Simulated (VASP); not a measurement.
# LiS3 (P4/mmm) in VASP: single point with PBE

Aim: the single point of LiS3 with PBE.

Program: VASP 6.6.1. These are calculated values, not measurements. Logs are shortened: lines on timing, memory, paths and dates and some standing lists are left out, and cuts for length are marked.

### Step 1. The cell of the first run

It takes space group P4/mmm (No. 123, tetragonal). The conventional cell has a = 4.548 Å, b = 4.548 Å, c = 2.996 Å, α = 90.00°, β = 90.00°, γ = 90.00°. Within 3.6 Å of Li (site symmetry 4/mmm) lie 12 S at 2.72 to 3.22 Å and 2 Li at 3.00 Å. Within 3.6 Å of S (site symmetry mmm) lie 4 Li at 2.72 Å and 10 S at 2.72 to 3.22 Å. Within 3.6 Å of S (site symmetry 4/mmm) lie 10 S at 2.72 to 3.00 Å and 4 Li at 3.22 Å.

### Step 2. Single point, PBE

INCAR

```
PREC = Accurate ; ENCUT = 750
EDIFF = 1E-6 ; ISMEAR = 0
SIGMA = 0.1 ; LREAL = False
LASPH = True ; NELM = 120
ALGO = Normal ; ISIF = 2
LWAVE = False ; LCHARG = False
GGA = PE ; NBANDS = 18
GGA_COMPAT = False
```

KPOINTS

```
regular mesh
0
Gamma
  10 10 16
```

POSCAR

```
LiS3
1.0
    4.5477888103      0.0000000000      0.0000000000
    0.0000000000      4.5477888103      0.0000000000
    0.0000000000      0.0000000000      2.9962268617
Li S
1 3
Direct
    0.0000000000      0.0000000000      0.0000000000
    0.0000000000      0.5000000000      0.5000000000
    0.5000000000      0.0000000000      0.5000000000
    0.5000000000      0.5000000000      0.0000000000
```

Potentials or basis: VASP PAW PBE potentials, release 64 (Li_sv, S).

Run with:

```
cat potpaw_PBE.64/Li_sv/POTCAR potpaw_PBE.64/S/POTCAR > POTCAR
mpirun -np 1 vasp_std > vasp.out
```

OUTCAR:

```text
PREC = Accurate
   ENCUT = 750
   EDIFF = 1E-6
   ISMEAR = 0
   LREAL = False
   LASPH = True
   NELM = 120
   ISIF = 2
   GGA = PE

 ion  position               nearest neighbor table
   1  0.000  0.000  0.000-
   2  0.000  0.500  0.500-   4 2.72   4 2.72   4 2.72   4 2.72
   3  0.500  0.000  0.500-   4 2.72   4 2.72   4 2.72   4 2.72
   4  0.500  0.500  0.000-   2 2.72   3 2.72   2 2.72   3 2.72   3 2.72   3 2.72   2 2.72   2 2.72

  LATTYP: Found a simple tetragonal cell.
 ALAT       =     4.5477888103
 C/A-ratio  =     0.6588315743

  Lattice vectors:

 A1 = (   4.5477888103,   0.0000000000,   0.0000000000)
 A2 = (   0.0000000000,   4.5477888103,   0.0000000000)
 A3 = (   0.0000000000,   0.0000000000,   2.9962268617)

Analysis of symmetry for initial positions (statically):
=====================================================================
 Subroutine PRICEL returns:
 Original cell was already a primitive cell.

 Routine SETGRP: Setting up the symmetry group for a
 simple tetragonal supercell.

 Subroutine GETGRP returns: Found 16 space group operations
 (whereof 16 operations were pure point group operations)
 out of a pool of 16 trial point group operations.

The static configuration has the point symmetry D_4h.

Analysis of symmetry for dynamics (positions and initial velocities):
=====================================================================
 Subroutine PRICEL returns:
 Original cell was already a primitive cell.

 Routine SETGRP: Setting up the symmetry group for a
 simple tetragonal supercell.

 Subroutine GETGRP returns: Found 16 space group operations
 (whereof 16 operations were pure point group operations)
 out of a pool of 16 trial point group operations.

The dynamic configuration has the point symmetry D_4h.

 Subroutine INISYM returns: Found 16 space group operations
 (whereof 16 operations are pure point group operations),
 and found     1 'primitive' translations

----------------------------------------------------------------------------------------

                                     Primitive cell

  volume of cell :      61.9691

  direct lattice vectors                    reciprocal lattice vectors
     4.547788810  0.000000000  0.000000000     0.219887080  0.000000000  0.000000000
     0.000000000  4.547788810  0.000000000     0.000000000  0.219887080  0.000000000
     0.000000000  0.000000000  2.996226862     0.000000000  0.000000000  0.333753099

  length of vectors
     4.547788810  4.547788810  2.996226862     0.219887080  0.219887080  0.333753099

  position of ions in fractional coordinates (direct lattice)
     0.000000000  0.000000000  0.000000000
     0.000000000  0.500000000  0.500000000
     0.500000000  0.000000000  0.500000000
     0.500000000  0.500000000  0.000000000

  ion indices of the primitive-cell ions
   primitive index   ion index
                 1           1
                 2           2
                 3           3
                 4           4

----------------------------------------------------------------------------------------

 KPOINTS: regular mesh

Automatic generation of k-mesh.
 Grid dimensions read from file:
 generate k-points for:   10   10   16

 Generating k-lattice:

  Cartesian coordinates                     Fractional coordinates (reciprocal lattice)
     0.021988708  0.000000000  0.000000000     0.100000000  0.000000000  0.000000000
     0.000000000  0.021988708  0.000000000     0.000000000  0.100000000  0.000000000
     0.000000000  0.000000000  0.020859569     0.000000000  0.000000000  0.062500000

  Length of vectors
     0.021988708  0.021988708  0.020859569

  Shift w.r.t. Gamma in fractional coordinates (k-lattice)
     0.000000000  0.000000000  0.000000000

 Subroutine IBZKPT returns following result:
 ===========================================

 Found    189 irreducible k-points:

 Following reciprocal coordinates:
            Coordinates               Weight
  0.000000  0.000000  0.000000      1.000000
  0.100000  0.000000  0.000000      4.000000
  0.200000  0.000000  0.000000      4.000000
  0.300000  0.000000  0.000000      4.000000
  0.400000  0.000000  0.000000      4.000000
  0.500000  0.000000  0.000000      2.000000
[... 16 lines left out ...]
  0.100000  0.000000  0.062500      8.000000
  0.200000  0.000000  0.062500      8.000000
 [... further k-points ...]
   k-points           NKPTS =    189   k-points in BZ     NKDIM =    189   number of bands    NBANDS=     18
   number of dos      NEDOS =    301   number of ions     NIONS =      4
   total plane-waves  NPLWV =  49392
   dimension x,y,z NGX =    42 NGY =   42 NGZ =   28
   dimension x,y,z NGXF=    84 NGYF=   84 NGZF=   56
   ions per type =               1   3
   NGX,Y,Z   is equivalent  to a cutoff of  15.35, 15.35, 15.54 a.u.
   NGXF,Y,Z  is equivalent  to a cutoff of  30.71, 30.71, 31.07 a.u.
 SYSTEM =  unknown system
   PREC   = accura    normal or accurate (medium, high low for compatibility)
   ISTART =      0    job   : 0-new  1-cont  2-samecut
   ICHARG =      2    charge: 1-file 2-atom 10-const
   ISPIN  =      1    spin polarized calculation?
   LNONCOLLINEAR =      F non collinear calculations
   LSORBIT =      F    spin-orbit coupling
   LASPH  =      T    aspherical Exc in radial PAW
   ENCUT  =  750.0 eV  55.12 Ry    7.42 a.u.  10.16 10.16  6.69*2*pi/ulx,y,z
   NELM   =    120;   NELMIN=  2; NELMDL= -5     # of ELM steps
   EDIFF  = 0.1E-05   stopping-criterion for ELM
   LREAL  =      F    real-space projection
   EDIFFG = 0.1E-04   stopping-criterion for IOM
   NSW    =      0    number of steps for IOM
   IBRION =     -1    ionic relax: 0-MD 1-quasi-New 2-CG
   NFREE  =      0    steps in history (QN), initial steepest desc. (CG)
   ISIF   =      2    stress and relaxation
   ISYM   =      2    0-nonsym 1-usesym 2-fastsym
   POTIM  = 0.5000    time-step for ionic-motion
   TEBEG  =    0.0;   TEEND  =   0.0 temperature during run
   PSTRESS=    0.0 pullay stress
   NELECT =      21.0000    total number of electrons
   NUPDOWN=      -1.0000    fix difference up-down
   EMIN   =  10.00;   EMAX   =-10.00  energy-range for DOS
   EFERMI =   0.00;   METHOD = LEGACY
   ISMEAR =     0;   SIGMA  =   0.10  broadening in eV -4-tet -1-fermi 0-gaus
   EFERMI_NEDOS =   21; number of points for ismear=-14 and -15
   IALGO  =     38    algorithm
   IMIX   =      4    mixing-type and parameters
     AMIX     =   0.40;   BMIX     =  1.00
     AMIX_MAG =   1.60;   BMIX_MAG =  1.00
  volume/ion in A,a.u.               =      15.49       104.55
  Fermi-wavevector in a.u.,A,eV,Ry     =   1.141361  2.156859 17.724361  1.302704
  Thomas-Fermi vector in A             =   2.278061
   LORBIT       =      0    0 simple, 1 ext, 2 COOP (PROOUT), +10 PAW based schemes
   GGA     = PE    functional components
   LHFCALC =     F    Hartree Fock is set to
   AEXX    =    0.0000 exact exchange contribution
   IVDW    =     0    specifies the selected vdW correction
   LEPSILON=     F    determine dielectric tensor
   LRPA    =     F    only Hartree local field effects (RPA)
 non-spin polarized calculation
 Gauss-broadening in eV      SIGMA  =   0.10
  energy-cutoff  :      750.00
  volume of cell :       61.97
 maximum number of plane-waves:      2921
 NGX is ok and might be reduce to    42

 number of electron      21.0000003 magnetization

 Free energy of the ion-electron system (eV)
  ---------------------------------------------------
  ext. energy  EPLUGINS =         0.00000000
  ---------------------------------------------------
  free energy    TOTEN  =       -13.39454433 eV

  energy without entropy =      -13.38219903  energy(sigma->0) =      -13.38837168

 E-fermi :   5.8619     XC(G=0): -10.3177

 val. band max:        5.8545463161   @ k =   0.3000   0.1000   0.5000
 cond. band min:       5.8667886773   @ k =   0.3000   0.2000   0.5000
 fundamental gap:      0.0122423612
 Fermi energy:         5.8618856007

 k-point     1 :       0.0000    0.0000    0.0000
  band No.  band energies     occupation
      1     -39.8962      2.00000
      2     -10.0251      2.00000
      3      -6.2987      2.00000
      4      -4.5432      2.00000
      5      -0.6639      2.00000
      6      -0.6639      2.00000
[... 10 lines left out ...]
     17      15.0200      0.00000
     18      16.2776      0.00000

 k-point     2 :       0.1000    0.0000    0.0000
  band No.  band energies     occupation
      1     -39.8962      2.00000
      2      -9.9792      2.00000
      3      -6.3820      2.00000
      4      -4.6738      2.00000
      5      -0.6258      2.00000
      6      -0.3530      2.00000
[... 10 lines left out ...]
     17      15.0679      0.00000
     18      16.3546      0.00000

 k-point     3 :       0.2000    0.0000    0.0000
  band No.  band energies     occupation
      1     -39.8962      2.00000
      2      -9.8472      2.00000
      3      -6.6378      2.00000
      4      -4.9125      2.00000
      5      -0.5187      2.00000
      6       0.4240      2.00000
[... 10 lines left out ...]
     17      15.0257      0.00000
     18      16.4350      0.00000

 k-point     4 :       0.3000    0.0000    0.0000
  band No.  band energies     occupation
      1     -39.8961      2.00000
      2      -9.6504      2.00000
      3      -7.0201      2.00000
      4      -5.0811      2.00000
      5      -0.3676      2.00000
      6       1.4049      2.00000
[... 375 lines left out ...]
      4      -4.5495      2.00000
      5      -0.6088      2.00000
      6      -0.6088      2.00000
[... 10 lines left out ...]
     17      15.3885      0.00000
     18      16.0002      0.00000

 k-point    23 :       0.1000    0.0000    0.0625
  band No.  band energies     occupation
      1     -39.8959      2.00000
      2      -9.9267      2.00000
      3      -6.3420      2.00000
      4      -4.6752      2.00000
      5      -0.5707      2.00000
      6      -0.3073      2.00000
[... 10 lines left out ...]
     17      15.4178      0.00000
     18      15.9909      0.00000

 k-point    24 :       0.2000    0.0000    0.0625
  band No.  band energies     occupation
      1     -39.8959      2.00000
      2      -9.7949      2.00000
      3      -6.5967      2.00000
      4      -4.9055      2.00000
      5      -0.4637      2.00000
      6       0.4482      2.00000
[... 10 lines left out ...]
     17      15.3344      0.00000
     18      15.9422      0.00000

 [... further k-points ...]

------------------------ aborting loop because EDIFF is reached ----------------------------------------

  FORCE on cell =-STRESS in cart. coord.  units (eV):
  Direction    XX          YY          ZZ          XY          YZ          ZX
  --------------------------------------------------------------------------------------
  -------------------------------------------------------------------------------------
  Total       -0.0465065     -0.0465065     -0.0404854      0.0000000     -0.0000000      0.0000000
  in kB       -1.2024010     -1.2024010     -1.0467284      0.0000000     -0.0000000      0.0000000
  external PRESSURE =      -1.1505101 kB  Pullay stress =       0.0000000 kB

 VOLUME and BASIS-vectors are now :
 -----------------------------------------------------------------------------
  energy-cutoff  :      750.00
  volume of cell :       61.97
      direct lattice vectors                 reciprocal lattice vectors
     4.547788810  0.000000000  0.000000000     0.219887080  0.000000000  0.000000000
     0.000000000  4.547788810  0.000000000     0.000000000  0.219887080  0.000000000
     0.000000000  0.000000000  2.996226862     0.000000000  0.000000000  0.333753099

 POSITION                                       TOTAL-FORCE (eV/Angst)
 -----------------------------------------------------------------------------------
      0.00000      0.00000      0.00000         0.000000      0.000000      0.000000
      0.00000      2.27389      1.49811         0.000000      0.000000      0.000000
      2.27389      0.00000      1.49811         0.000000      0.000000      0.000000
      2.27389      2.27389      0.00000         0.000000      0.000000      0.000000
 -----------------------------------------------------------------------------------
    total drift:                                0.000000     -0.000000      0.000000

  FREE ENERGIE OF THE ION-ELECTRON SYSTEM (eV)
  ---------------------------------------------------
  free  energy   TOTEN  =       -13.3945443283 eV

  energy  without entropy=      -13.3821990330  energy(sigma->0) =      -13.38837168
```

It took 4.1 min on 1 thread of Intel Xeon 8481C, shared host; peak memory 0.41 GiB.

Results:

```yaml
Free_energy: -13.3945 eV
Pressure: -0.1 GPa
Band_gap_on_the_k_mesh: zero (an odd number of electrons rules out a gap without spin polarisation)
```

Caveat: an odd number of electrons without spin polarisation forces a metal; a magnetic or distorted state may lie lower.
